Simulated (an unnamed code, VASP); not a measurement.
## Sn: VASP beside the unnamed code

The input POSCAR:

```
Sn
1.0
    0.0000000000      3.2840539893      3.2840539893
    3.2840539893      0.0000000000      3.2840539893
    3.2840539893      3.2840539893      0.0000000000
Sn
2
Direct
    0.5000000000      0.5000000000      0.5000000000
    0.7500000000      0.7500000000      0.7500000000
```

The input INCAR.step1:

```
  PREC = Accurate
  ENCUT = 520
  ISMEAR = -1
  SIGMA = 0.1
  LREAL = F
  LASPH = T
  NELM = 80
  NBANDS = 21
  GGA = PE
  ALGO = Normal
  EDIFF = 1E-4
  LWAVE = T
  LCHARG = F
```

File INCAR.step2:

```
  PREC = Accurate
  ENCUT = 520
  EDIFF = 1E-7
  ISMEAR = -1
  SIGMA = 0.1
  LREAL = F
  LASPH = T
  NELM = 80
  ALGO = Normal
  ISIF = 2
  LWAVE = F
  LCHARG = F
  METAGGA = R2SCAN
  LMIXTAU = T
  NBANDS = 21
  ISTART = 1
```

File KPOINTS:

```
regular mesh
0
Gamma
  12 12 12
```

Input for the unnamed code:

```yaml
crystal:
  lattice:
    - [0.0, 3.2840539893, 3.2840539893]
    - [3.2840539893, 0.0, 3.2840539893]
    - [3.2840539893, 3.2840539893, 0.0]
  atoms:
    - { symbol: Sn, position: [0.5, 0.5, 0.5] }
    - { symbol: Sn, position: [0.75, 0.75, 0.75] }
hamiltonian:
  xc: r2scan
  pseudopotentials:
    kind: paw
    paw:
      Sn: "pseudopotentials/Sn.paw"
basis:
  ecutwfc: 500
  fft_grid_basis: typed
kpoints:
  mp_grid: { grid: [12, 12, 12], shift: [0, 0, 0] }
magnetization:
  spin_polarized: false
scf:
  occupations: { method: fermi_dirac, width: 0.1 }
  lower_state_search: "off"
output:
  stress: true
  write_density: true
  write_potential: true
  elf: true
  volumetric_format: npy
```

Alike in both runs: task single point; functional r2SCAN; k mesh 12 × 12 × 12; occupations fermi-dirac, width 0.1 eV; no spin polarisation.

|  | VASP | unnamed code |
| --- | --- | --- |
| version | VASP 6.6.1 | unnamed code |
| potentials or method | VASP PAW PBE potentials, release 64 (Sn_d) | plane waves (500 eV) with PAW, scalar-relativistic |
| plane-wave cutoff (eV) | 520 | 500 |
| valence electrons in the cell | 28 | 28 |

|  | VASP | unnamed code | unnamed code less VASP |
| --- | --- | --- | --- |
| pressure (GPa) | 0.0 | 0.0 | +0.03 |

VASP's potentials were made for PBE, not for r2SCAN. The functional is the same, so the differences come from potentials, cutoffs and numerics.

Cost of the runs:

|  | VASP | unnamed code |
| --- | --- | --- |
| wall time | not given | 8.6 s |
| run on | 1 core | 2 threads |
| processor | Intel Xeon Platinum 8259CL (Skylake/Cascade Lake) | Arm Neoverse V1 |
| launch command | `mpirun -np 1 vasp_std > vasp.out` | `dft run input.yaml --threads 2 --pin off --max-ram 5120MiB --backend cpu --events-out ev --progress --plain --runs-dir out` |

Each time is that of a single run on a shared host, so it is rough. A time includes anything else that the run computed. The unnamed code was a development build.
